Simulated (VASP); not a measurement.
# Li2S (Fm-3m) in VASP: a series of runs

The runs below take Li2S through vibrations by perturbation theory, with PBEsol.

All numbers are computed with VASP 6.6.1; they aren't measurements. Logs are shortened: lines on timing, memory, paths and dates and some standing lists are left out, and cuts for length are marked.

### 1 The cell of the first run

The structure is cubic, space group Fm-3m (No. 225). Conventional cell: a = 5.572 Å, b = 5.572 Å, c = 5.572 Å, α = 90.00°, β = 90.00°, γ = 90.00°. Li (site symmetry -43m) has 4 S at 2.41 Å and 6 Li at 2.79 Å within 3.2 Å. Within 3.2 Å of S (site symmetry m-3m) lie 8 Li at 2.41 Å.

### 2 Vibrations by perturbation theory, PBEsol

INCAR reads:

```
SYSTEM = Li2S
  PREC = Accurate
  ENCUT = 750
  EDIFF = 1E-8
  ISMEAR = 0
  SIGMA = 0.01
  LREAL = .FALSE.
  LASPH = .TRUE.
  NELM = 120
  ALGO = Normal
  ISIF = 2
  LWAVE = .FALSE.
  LCHARG = .FALSE.
  GGA = PS
  NBANDS = 13
  IBRION = 8
  NSW = 1
  GGA_COMPAT = .FALSE.
```

KPOINTS reads:

```
Automatic mesh
0
G
  8 8 8
  0 0 0
```

POSCAR reads:

```
Li2S
1.0
    2.7857597957      2.7857597957      0.0000000000
   -2.7857597957      2.7857597957      0.0000000000
    0.0000000000      2.7857597957      2.7857597957
Li S
2 1
Direct
    0.2500000000      0.7500000000      0.5000000000
    0.7500000000      0.2500000000      0.5000000000
    0.0000000000      0.0000000000      0.0000000000
```

Potentials or basis: VASP PAW PBE potentials, release 64 (Li_sv, S).

Command:

```
$ cat potpaw_PBE.64/Li_sv/POTCAR potpaw_PBE.64/S/POTCAR > POTCAR
$ mpirun -np 1 vasp_std > vasp.out
```

OUTCAR:

```text
SYSTEM = Li2S
   PREC = Accurate
   ENCUT = 750
   EDIFF = 1E-8
   ISMEAR = 0
   LREAL = .FALSE.
   LASPH = .TRUE.
   NELM = 120
   ISIF = 2
   GGA = PS
   IBRION = 8
   NSW = 1

 ion  position               nearest neighbor table
   1  0.250  0.750  0.500-   3 2.41   3 2.41   3 2.41   3 2.41
   2  0.750  0.250  0.500-   3 2.41   3 2.41   3 2.41   3 2.41
   3  0.000  0.000  0.000-   2 2.41   1 2.41   1 2.41   2 2.41   1 2.41   2 2.41   2 2.41   1 2.41

  LATTYP: Found a face centered cubic cell.
 ALAT       =     5.5715195914

  Lattice vectors:

 A1 = (   0.0000000000,   2.7857597957,   2.7857597957)
 A2 = (   2.7857597957,   0.0000000000,   2.7857597957)
 A3 = (   2.7857597957,   2.7857597957,   0.0000000000)

Analysis of symmetry for initial positions (statically):
=====================================================================
 Subroutine PRICEL returns:
 Original cell was already a primitive cell.

 Routine SETGRP: Setting up the symmetry group for a
 face centered cubic supercell.

 Subroutine GETGRP returns: Found 48 space group operations
 (whereof 48 operations were pure point group operations)
 out of a pool of 48 trial point group operations.

The static configuration has the point symmetry O_h .

Analysis of symmetry for dynamics (positions and initial velocities):
=====================================================================
 Subroutine PRICEL returns:
 Original cell was already a primitive cell.

 Routine SETGRP: Setting up the symmetry group for a
 face centered cubic supercell.

 Subroutine GETGRP returns: Found 48 space group operations
 (whereof 48 operations were pure point group operations)
 out of a pool of 48 trial point group operations.
[... 557 lines left out ...]
 -----------------------------------------------------------------------------
  energy-cutoff  :      750.00
  volume of cell :       43.24
      direct lattice vectors                 reciprocal lattice vectors
     2.785759796  2.785759796  0.000000000     0.179484247  0.179484247 -0.179484247
    -2.785759796  2.785759796  0.000000000    -0.179484247  0.179484247 -0.179484247
     0.000000000  2.785759796  2.785759796     0.000000000  0.000000000  0.358968495

 POSITION                                       TOTAL-FORCE (eV/Angst)
 -----------------------------------------------------------------------------------
     -1.39288      4.17864      1.39288        -0.000000      0.000000     -0.000000
      1.39288      4.17864      1.39288         0.000000     -0.000000      0.000000
      0.00000      0.00000      0.00000        -0.000000      0.000000      0.000000
 -----------------------------------------------------------------------------------
    total drift:                                0.000000      0.000000      0.000000

  FREE ENERGIE OF THE ION-ELECTRON SYSTEM (eV)
  ---------------------------------------------------
  free  energy   TOTEN  =       -12.3635184500 eV

  energy  without entropy=      -12.3635184500  energy(sigma->0) =      -12.36351845

[... ionic steps 2 to 9 ...]

--------------------------------------- Ionic step       10  -------------------------------------------

 Free energy of the ion-electron system (eV)
  ---------------------------------------------------
  ---------------------------------------------------
  free energy    TOTEN  =        -0.10906749 eV

  energy without entropy =       -0.10906749

------------------------ aborting loop because EDIFF is reached ----------------------------------------

 INTERNAL STRAIN TENSOR  FOR ION    3  DIRECTION 1   (eV/Angst):
 -----------------------------------------------------------------------------
     0.00680 -0.00000 -0.00000
     0.00000 -0.00958 -0.00000
     0.00000 -0.00000 -0.00958

 INTERNAL STRAIN TENSOR FOR ION    3 for displacements in x,y,z  (eV/Angst):
          X           Y           Z          XY          YZ          ZX
  --------------------------------------------------------------------------------
  x     0.00000     0.00000     0.00000     0.00000     0.00000     0.00000
  y     0.00000     0.00000     0.00000     0.00000     0.00000     0.00000
  z     0.00000     0.00000     0.00000     0.00000     0.00000     0.00000

 SECOND DERIVATIVES (NOT SYMMETRIZED)
 ------------------------------------
               1X          1Y          1Z          2X          2Y          2Z          3X          3Y          3Z
  1X    -3.332778    0.000000    0.000000    1.032500    0.000000   -0.000000    2.300279    0.000000    0.000000
  1Y     0.000000   -3.332778    0.000000   -0.000000    1.032500    0.000000    0.000000    2.300279    0.000000
  1Z     0.000000    0.000000   -3.332778    0.000000    0.000000    1.032500    0.000000    0.000000    2.300279
  2X     1.032500    0.000000   -0.000000   -3.332778    0.000000    0.000000    2.300279    0.000000    0.000000
  2Y    -0.000000    1.032500    0.000000    0.000000   -3.332778    0.000000    0.000000    2.300279    0.000000
  2Z     0.000000    0.000000    1.032500    0.000000    0.000000   -3.332778    0.000000    0.000000    2.300279
  3X     2.376729    0.000000   -0.000000    2.376729   -0.000000   -0.000000   -4.753457    0.000000    0.000000
  3Y    -0.000000    2.376729    0.000000   -0.000000    2.376729   -0.000000    0.000000   -4.753457    0.000000
  3Z    -0.000000   -0.000000    2.376729   -0.000000    0.000000    2.376729    0.000000    0.000000   -4.753457

 Eigenvectors and eigenvalues of the dynamical matrix
 ----------------------------------------------------

   1 f  =   12.336662 THz    77.513535 2PiTHz  411.506759 cm-1    51.020313 meV
             X         Y         Z           dx          dy          dz
     -1.392880  4.178640  1.392880    -0.500404    0.163117   -0.472216
      1.392880  4.178640  1.392880     0.500404   -0.163117    0.472216
      0.000000  0.000000  0.000000    -0.000000    0.000000    0.000000
[... 43 lines left out ...]
   9 f/i=    0.081666 THz     0.513122 2PiTHz    2.724080 cm-1     0.337743 meV
             X         Y         Z           dx          dy          dz
     -1.392880  4.178640  1.392880     0.224121   -0.315998   -0.074262
      1.392880  4.178640  1.392880     0.224121   -0.315998   -0.074262
      0.000000  0.000000  0.000000     0.471547   -0.664854   -0.156245

--------------------------------------------------------------------------------------------------------

 ELASTIC MODULI CONTR FROM IONIC RELAXATION (kBar)
 Direction    XX          YY          ZZ          XY          YZ          ZX
 --------------------------------------------------------------------------------
 XX          -0.0000     -0.0000      0.0000     -0.0000      0.0000      0.0000
 YY          -0.0000     -0.0000     -0.0000      0.0000      0.0000      0.0000
 ZZ           0.0000     -0.0000     -0.0000      0.0000     -0.0000      0.0000
 XY          -0.0000      0.0000      0.0000    -72.2076      0.0000     -0.0000
 YZ           0.0000      0.0000     -0.0000      0.0000    -72.2076     -0.0000
 ZX           0.0000      0.0000      0.0000     -0.0000     -0.0000    -72.2076
 --------------------------------------------------------------------------------
```

stdout:

```text
POSCAR found type information on POSCAR LiS
 POSCAR found :  2 types and       3 ions
 scaLAPACK will be used
 -----------------------------------------------------------------------------
|                                                                             |
|                                                                             |
|     You enforced a specific xc type in the INCAR file but a different       |
|     I HOPE YOU KNOW WHAT YOU ARE DOING!                                     |
|                                                                             |
 -----------------------------------------------------------------------------

 LDA part: xc-table for (Slater+PW92), standard interpolation
 POSCAR, INCAR and KPOINTS ok, starting setup
 FFT: planning ... GRIDC
 FFT: planning ... GRID_SOFT
 FFT: planning ... GRID
 WAVECAR not read
 entering main loop
 Linear response reoptimize wavefunctions to high precision
 Linear response DOF=           2
 Linear response progress:
 first order change of Fermi-energy  -0.60841E+00
 force on displaced ion       1 direction 1 :  -3.333   0.000  -0.000
 Linear response progress:
 first order change of Fermi-energy   0.60548E+00
 force on displaced ion       3 direction 1 :  -4.753   0.000  -0.000
 Linear response finished
```

Wall time 5.4 min (1 thread of AMD EPYC 9R45 (Zen 5), shared host); peak memory 0.33 GiB.

What came out:

```
Highest phonon frequency at Γ, LO-TO splitting left out : 412 cm⁻¹
```

Phonon frequencies in cm⁻¹ (negative: imaginary):
```tsv
q point	frequencies
(0.000, 0.000, 0.000)	-3 -3 -3 360 360 360 412 412 412
```

Caveat: the cell stands under pressure or tension, which shifts response properties; the PAW data sets were made with another functional, which shifts forces and pressure a little.

### 3 Vibrations by perturbation theory, PBEsol

This run uses another cell than the first one, of 15.07 Å³/atom.

INCAR reads:

```
SYSTEM = Li2S
PREC = Accurate ; ENCUT = 750
EDIFF = 1E-8 ; ISMEAR = 0
SIGMA = 0.01 ; LREAL = .FALSE.
LASPH = .TRUE. ; NELM = 120
ALGO = Normal ; ISIF = 2
LWAVE = .FALSE. ; LCHARG = .FALSE.
GGA = PS ; NBANDS = 13
IBRION = 8 ; NSW = 1
GGA_COMPAT = .FALSE.
```

KPOINTS reads:

```
regular mesh
0
G
  8 8 8
  0 0 0
```

POSCAR reads:

```
Li2S
1.0
    2.8273111141      2.8273111141      0.0000000000
   -2.8273111141      2.8273111141      0.0000000000
    0.0000000000      2.8273111141      2.8273111141
Li S
2 1
Direct
    0.2500000000      0.7500000000      0.5000000000
    0.7500000000      0.2500000000      0.5000000000
    0.0000000000      0.0000000000      0.0000000000
```

Potentials or basis: VASP PAW PBE potentials, release 64 (Li_sv, S).

Command:

```
$ cat potpaw_PBE.64/Li_sv/POTCAR potpaw_PBE.64/S/POTCAR > POTCAR
$ mpirun -np 1 vasp_std > vasp.out
```

OUTCAR:

```text
SYSTEM = Li2S
   PREC = Accurate
   ENCUT = 750
   EDIFF = 1E-8
   ISMEAR = 0
   LREAL = .FALSE.
   LASPH = .TRUE.
   NELM = 120
   ISIF = 2
   GGA = PS
   IBRION = 8
   NSW = 1

 ion  position               nearest neighbor table
   1  0.250  0.750  0.500-   3 2.45   3 2.45   3 2.45   3 2.45
   2  0.750  0.250  0.500-   3 2.45   3 2.45   3 2.45   3 2.45
[... 649 lines left out ...]
  2Z     0.000000    0.000000    0.995431    0.000000    0.000000   -2.946681    0.000000    0.000000    1.951250
  3X     2.032450    0.000000    0.000000    2.032450    0.000000    0.000000   -4.064900    0.000000   -0.000000
  3Y     0.000000    2.032450    0.000000    0.000000    2.032450    0.000000   -0.000000   -4.064900    0.000000
  3Z     0.000000    0.000000    2.032450    0.000000    0.000000    2.032450    0.000000    0.000000   -4.064900

 Eigenvectors and eigenvalues of the dynamical matrix
 ----------------------------------------------------

   1 f  =   11.723470 THz    73.660733 2PiTHz  391.052857 cm-1    48.484353 meV
             X         Y         Z           dx          dy          dz
     -1.413656  4.240967  1.413656     0.122849    0.696353    0.000000
      1.413656  4.240967  1.413656    -0.122849   -0.696353   -0.000000
      0.000000  0.000000  0.000000     0.000000   -0.000000    0.000000
[... 43 lines left out ...]
   9 f/i=    0.094059 THz     0.590990 2PiTHz    3.137472 cm-1     0.388997 meV
             X         Y         Z           dx          dy          dz
     -1.413656  4.240967  1.413656     0.000000    0.000000   -0.395566
      1.413656  4.240967  1.413656     0.000000    0.000000   -0.395566
      0.000000  0.000000  0.000000     0.000000    0.000000   -0.828887

--------------------------------------------------------------------------------------------------------

 ELASTIC MODULI CONTR FROM IONIC RELAXATION (kBar)
 Direction    XX          YY          ZZ          XY          YZ          ZX
 --------------------------------------------------------------------------------
 XX          -0.0000      0.0000      0.0000      0.0000     -0.0000     -0.0000
 YY           0.0000     -0.0000      0.0000      0.0000      0.0000      0.0000
 ZZ           0.0000      0.0000     -0.0000     -0.0000      0.0000     -0.0000
 XY           0.0000      0.0000     -0.0000    -41.5521      0.0000     -0.0000
 YZ          -0.0000      0.0000      0.0000      0.0000    -41.5521     -0.0000
 ZX          -0.0000      0.0000     -0.0000     -0.0000     -0.0000    -41.5521
 --------------------------------------------------------------------------------
```

OSZICAR:

```text
N       E                     dE             d eps       ncg     rms          rms(c)
DAV:   1     0.530973188912E+02    0.53097E+02   -0.63514E+03   754   0.113E+03
DAV:   2    -0.513653494816E+01   -0.58234E+02   -0.55223E+02   885   0.231E+02
DAV:   3    -0.124753033062E+02   -0.73388E+01   -0.72929E+01  1397   0.515E+01
DAV:   4    -0.126657872858E+02   -0.19048E+00   -0.19037E+00  1014   0.110E+01
[... 57 lines left out ...]
RMM:  11    -0.109212792304E+00    0.80103E-09    0.12030E-06  3907   0.171E-04    0.269E-05
RMM:  12    -0.109212837367E+00   -0.45063E-07    0.66194E-08  3852   0.876E-05    0.951E-06
RMM:  13    -0.109212806047E+00    0.31320E-07    0.38367E-07  3820   0.486E-05    0.891E-06
RMM:  14    -0.109212798720E+00    0.73265E-08   -0.21412E-08  3823   0.275E-05    0.174E-06
 Linear response finished
```

stdout:

```text
POSCAR found type information on POSCAR LiS
 POSCAR found :  2 types and       3 ions
 scaLAPACK will be used
 -----------------------------------------------------------------------------
|                                                                             |
|                                                                             |
|     You enforced a specific xc type in the INCAR file but a different       |
|     I HOPE YOU KNOW WHAT YOU ARE DOING!                                     |
|                                                                             |
 -----------------------------------------------------------------------------

 LDA part: xc-table for (Slater+PW92), standard interpolation
 POSCAR, INCAR and KPOINTS ok, starting setup
 FFT: planning ... GRIDC
 FFT: planning ... GRID_SOFT
 FFT: planning ... GRID
 WAVECAR not read
 entering main loop
 Linear response reoptimize wavefunctions to high precision
 Linear response DOF=           2
 Linear response progress:
 first order change of Fermi-energy  -0.56240E-01
 force on displaced ion       1 direction 1 :  -2.947  -0.000   0.000
 Linear response progress:
 first order change of Fermi-energy   0.56375E-01
 force on displaced ion       3 direction 1 :  -4.065   0.000  -0.000
 Linear response finished
```

It took 5.5 min on 1 thread of AMD EPYC 9R45 (Zen 5), shared host; peak memory 0.34 GiB.

Results:

| Property | Result |
| --- | --- |
| Highest phonon frequency at Γ, LO-TO splitting left out | 391 cm⁻¹ |

Phonon frequencies in cm⁻¹ (negative: imaginary):
```tsv
q point	frequencies
(0.000, 0.000, 0.000)	-3 -3 -3 332 332 332 391 391 391
```

Caveat: the PAW data sets were made with another functional, which shifts forces and pressure a little.
